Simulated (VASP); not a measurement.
# Ni (Fm-3m) in VASP: notebook

Ni is run at these levels: PBE; tasks: single point.

Everything below comes from runs of VASP 6.6.1. Logs are shortened: lines on timing, memory, paths and dates and some standing lists are left out, and cuts for length are marked.

**1. The cell of the first run**

It takes space group Fm-3m (No. 225, cubic). Conventional cell: a = 3.718 Å, b = 3.718 Å, c = 3.718 Å, α = 90.00°, β = 90.00°, γ = 90.00°. Within 3.5 Å of Ni (site symmetry m-3m) lie 12 Ni at 2.63 Å.

**2. Single point, PBE, collinear spin, ferromagnetic start (12.85 Å³/atom)**

INCAR

```
SYSTEM = Ni
ALGO     = Normal         ! electronic algorithm
EDIFF    = 1E-7           ! SCF threshold, eV
ENCUT    = 520            ! plane-wave cutoff, eV
GGA      = PE             ! functional
ISIF     = 2              ! what is computed and relaxed
ISMEAR   = 0              ! smearing method
ISPIN    = 2              ! spin polarisation
LASPH    = .True.         ! aspherical terms in the spheres
LCHARG   = .False.        ! write CHGCAR
LMAXMIX  = 4              ! l up to which the mixer works
LORBIT   = 11             ! projections on sites
LREAL    = .False.        ! projectors in reciprocal space
LWAVE    = .False.        ! write WAVECAR
MAGMOM   = 0.5            ! initial moments
NBANDS   = 15             ! bands
NELM     = 150            ! most SCF steps
NUPDOWN  = 0.5            ! fixed moment
PREC     = Accurate       ! precision mode
SIGMA    = 0.15           ! smearing width, eV
```

KPOINTS

```
k-points
0
Gamma
  24 24 24
  0 0 0
```

POSCAR

```
Ni
1.0
    0.0000000000      1.8589052023      1.8589052023
    1.8589052023      0.0000000000      1.8589052023
    1.8589052023      1.8589052023      0.0000000000
Ni
1
Direct
    0.0000000000      0.0000000000      0.0000000000
```

Potentials or basis: VASP PAW PBE potentials, release 64 (Ni).

The run is started by

```bash
> cat potpaw_PBE.64/Ni/POTCAR > POTCAR
> mpirun -np 1 vasp_std > vasp.out
```

OUTCAR:

```text
SYSTEM = Ni
   EDIFF = 1E-7
   ENCUT = 520
   GGA = PE
   ISIF = 2
   ISMEAR = 0
   ISPIN = 2
   LASPH = .True.
   LORBIT = 11
   LREAL = .False.
   NELM = 150
   NUPDOWN = 0.5
   PREC = Accurate

 ion  position               nearest neighbor table
   1  0.000  0.000  0.000-

  LATTYP: Found a face centered cubic cell.
 ALAT       =     3.7178104046

  Lattice vectors:

 A1 = (   0.0000000000,   1.8589052023,   1.8589052023)
 A2 = (   1.8589052023,   0.0000000000,   1.8589052023)
 A3 = (   1.8589052023,   1.8589052023,   0.0000000000)

Analysis of symmetry for initial positions (statically):
=====================================================================
 Subroutine PRICEL returns:
 Original cell was already a primitive cell.

 Routine SETGRP: Setting up the symmetry group for a
 face centered cubic supercell.

 Subroutine GETGRP returns: Found 48 space group operations
 (whereof 48 operations were pure point group operations)
 out of a pool of 48 trial point group operations.

The static configuration has the point symmetry O_h .

Analysis of symmetry for dynamics (positions and initial velocities):
=====================================================================
 Subroutine PRICEL returns:
 Original cell was already a primitive cell.

 Routine SETGRP: Setting up the symmetry group for a
 face centered cubic supercell.

 Subroutine GETGRP returns: Found 48 space group operations
 (whereof 48 operations were pure point group operations)
 out of a pool of 48 trial point group operations.

The dynamic configuration has the point symmetry O_h .

Analysis of structural, dynamic, and magnetic symmetry:
=====================================================================
 Subroutine PRICEL returns:
 Original cell was already a primitive cell.

 Routine SETGRP: Setting up the symmetry group for a
 face centered cubic supercell.

 Subroutine GETGRP returns: Found 48 space group operations
 (whereof 48 operations were pure point group operations)
 out of a pool of 48 trial point group operations.

The overall configuration has the point symmetry O_h .

 Subroutine INISYM returns: Found 48 space group operations
 (whereof 48 operations are pure point group operations),
 and found     1 'primitive' translations

----------------------------------------------------------------------------------------

                                     Primitive cell

  volume of cell :      12.8470

[... 123 lines left out ...]

 number of electron      10.0000010 magnetization       0.5000001

 Free energy of the ion-electron system (eV)
  ---------------------------------------------------
  ext. energy  EPLUGINS =         0.00000000
  ---------------------------------------------------
  free energy    TOTEN  =        -5.31240316 eV

  energy without entropy =       -5.28572553  energy(sigma->0) =       -5.29906435

 E-fermi :   7.2159     XC(G=0): -12.2999

 val. band max:        7.2154410401   @ k =  -0.3750   0.2917   0.0417
 cond. band min:       6.9476999573   @ k =   0.4583   0.0000   0.0000
 fundamental gap:     -0.2677410828
 Fermi energy:         6.9359749475

 spin component 1

 k-point     1 :       0.0000    0.0000    0.0000
  band No.  band energies     occupation
      1      -0.6789      1.00000
      2       5.2547      1.00000
      3       5.2547      1.00000
      4       5.2547      1.00000
      5       6.1923      1.00000
      6       6.1923      1.00000
      7      29.5226      0.00000
      8      32.1340      0.00000
      9      32.1340      0.00000
     10      32.1340      0.00000
     11      34.7160      0.00000
     12      34.7160      0.00000
     13      34.7160      0.00000
     14      37.9048      0.00000
[... 403 lines left out ...]
      4       6.2683      1.00000
      5       6.6804      0.99202
      6       7.1587      0.01789
      7      12.6364      0.00000
      8      27.8219      0.00000
      9      28.3959      0.00000
     10      28.9633      0.00000
     11      32.7834      0.00000
     12      33.1237      0.00000
     13      37.4154      0.00000
     14      46.6038      0.00000
     15      48.7989      0.00000

 [... further k-points ...]

 spin component 2

 k-point     1 :       0.0000    0.0000    0.0000
  band No.  band energies     occupation
      1      -0.7467      1.00000
      2       5.8847      1.00000
      3       5.8847      1.00000
      4       5.8847      1.00000
      5       6.6516      1.00000
      6       6.6516      1.00000
      7      29.3286      0.00000
      8      32.1033      0.00000
      9      32.1033      0.00000
     10      32.1033      0.00000
     11      34.7547      0.00000
     12      34.7547      0.00000
     13      34.7547      0.00000
     14      37.7573      0.00000
[... 403 lines left out ...]
      4       6.5402      1.00000
      5       7.2915      0.23805
      6       7.5090      0.00286
      7      12.8946      0.00000
      8      27.6720      0.00000
      9      28.4321      0.00000
     10      29.0057      0.00000
     11      32.7509      0.00000
     12      33.1128      0.00000
     13      37.4620      0.00000
     14      46.6149      0.00000
     15      48.7988      0.00000

 [... further k-points ...]

------------------------ aborting loop because EDIFF is reached ----------------------------------------

  FORCE on cell =-STRESS in cart. coord.  units (eV):
  Direction    XX          YY          ZZ          XY          YZ          ZX
  --------------------------------------------------------------------------------------
  -------------------------------------------------------------------------------------
  Total       -1.7555497     -1.7555497     -1.7555497      0.0000000      0.0000000      0.0000000
  in kB     -218.9384271   -218.9384271   -218.9384271      0.0000000      0.0000000      0.0000000
  external PRESSURE =    -218.9384271 kB  Pullay stress =       0.0000000 kB

 VOLUME and BASIS-vectors are now :
 -----------------------------------------------------------------------------
  energy-cutoff  :      520.00
  volume of cell :       12.85
      direct lattice vectors                 reciprocal lattice vectors
     0.000000000  1.858905202  1.858905202    -0.268975524  0.268975524  0.268975524
     1.858905202  0.000000000  1.858905202     0.268975524 -0.268975524  0.268975524
     1.858905202  1.858905202  0.000000000     0.268975524  0.268975524 -0.268975524

 POSITION                                       TOTAL-FORCE (eV/Angst)
 -----------------------------------------------------------------------------------
      0.00000      0.00000      0.00000         0.000000      0.000000      0.000000
 -----------------------------------------------------------------------------------
    total drift:                                0.000000      0.000000      0.000000

  FREE ENERGIE OF THE ION-ELECTRON SYSTEM (eV)
  ---------------------------------------------------
  free  energy   TOTEN  =        -5.3124031630 eV

  energy  without entropy=       -5.2857255328  energy(sigma->0) =       -5.29906435

 total charge

# of ion       s       p       d       tot
------------------------------------------
    1        0.431   0.364   8.270   9.066

 magnetization (x)

# of ion       s       p       d       tot
------------------------------------------
    1       -0.009  -0.024   0.562   0.528
```

Wall time 63 s (1 thread of Intel Xeon 6975P-C (Granite Rapids), shared host); peak memory 0.22 GiB.

What came out:

- Free energy: -5.3124 eV
- Pressure: -21.9 GPa
- Net moment: 0.50 μB per cell
- Site moments: Ni +0.53 μB
- Valence electrons inside the program's atomic spheres: Ni 9.07

Caveat: the cell stands under tension; the total moment is fixed, so each spin has its own Fermi level and the state may be an excited one.

**3. Single point, PBE, collinear spin, ferromagnetic start (12.85 Å³/atom)**

INCAR

```
SYSTEM = Ni
ALGO = Normal
EDIFF = 1E-6
ENCUT = 520
GGA = PE
ISIF = 2
ISMEAR = 0
ISPIN = 2
LASPH = .True.
LCHARG = .False.
LMAXMIX = 4
LORBIT = 11
LREAL = .False.
LWAVE = .False.
MAGMOM = 0.25
NBANDS = 15
NELM = 150
NUPDOWN = 0.25
PREC = Accurate
SIGMA = 0.15
```

KPOINTS is that of step 2.

POSCAR is that of step 2.

Potentials or basis: VASP PAW PBE potentials, release 64 (Ni).

The run is started by

```bash
> cat potpaw_PBE.64/Ni/POTCAR > POTCAR
> mpirun -np 1 vasp_std > vasp.out
```

Run time: 55 s. Hardware: 1 thread of Intel Xeon 6975P-C (Granite Rapids), shared host; peak memory 0.23 GiB.

The run converged. Its results:

```yaml
Free_energy: -5.2804 eV
Pressure: -22.1 GPa
Net_moment: 0.25 μB per cell
Site_moments: Ni +0.27 μB
Valence_electrons_inside_the_program's_atomic_spheres: Ni 9.07
```

Caveat: the cell stands under tension; the total moment is fixed, so each spin has its own Fermi level and the state may be an excited one.
